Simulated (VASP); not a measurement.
Set up this calculation in VASP 6.6.1, as the native input.

```
Task                   : single point
Functional             : PBE
Potentials or basis    : VASP PAW PBE potentials, release 64 (K_sv, F)
Cutoff                 : 520 eV
k mesh                 : 8 × 8 × 8
Occupations            : gaussian, width 0.05 eV
Spin                   : no spin polarisation
Dipole correction      : no
Further INCAR settings : ALGO = Normal; EDIFF = 1e-06; NBANDS = 15
```

The structure of KF lies in POSCAR:

```
KF
1.0
    0.0000000000      2.7105354767      3.0154707178
    2.6631011059      0.0000000000      3.0154707178
    2.6631011059      2.7105354767      0.0000000000
K F
1 1
Direct
    0.0000000000      0.0000000000      0.0000000000
    0.5000000000      0.5000000000      0.5000000000
```

This cell differs from its parent crystal: normal strain along x -0.0175, normal strain along z +0.1125.

One way to write it, as run:

INCAR

```
SYSTEM = KF
ALGO = Normal ; EDIFF = 1E-6
ENCUT = 520 ; GGA = PE
ISIF = 2 ; ISMEAR = 0
LASPH = .True. ; LCHARG = .True.
LELF = .True. ; LREAL = .False.
LVHAR = .True. ; LWAVE = .False.
NBANDS = 15 ; NELM = 80
PREC = Accurate ; SIGMA = 0.05
```

KPOINTS

```
k-points
0
Gamma
  8 8 8
  0 0 0
```

Potentials or basis: VASP PAW PBE potentials, release 64 (K_sv, F).

Command:

```bash
$ cat potpaw_PBE.64/K_sv/POTCAR potpaw_PBE.64/F/POTCAR > POTCAR
$ mpirun -np 1 vasp_std > vasp.out
```

It gave:

The pressure is -1.4 GPa. The band gap on the k mesh is 5.45 eV.

Caveat: the cell differs from its parent crystal (normal strain along x -0.0175, normal strain along z +0.1125).

Run time: 69 s on 1 thread of Intel(R) Xeon(R) Platinum 8259CL CPU @ 2.50GHz (Skylake/Cascade Lake), on a shared host, peak memory 0.2 GiB.
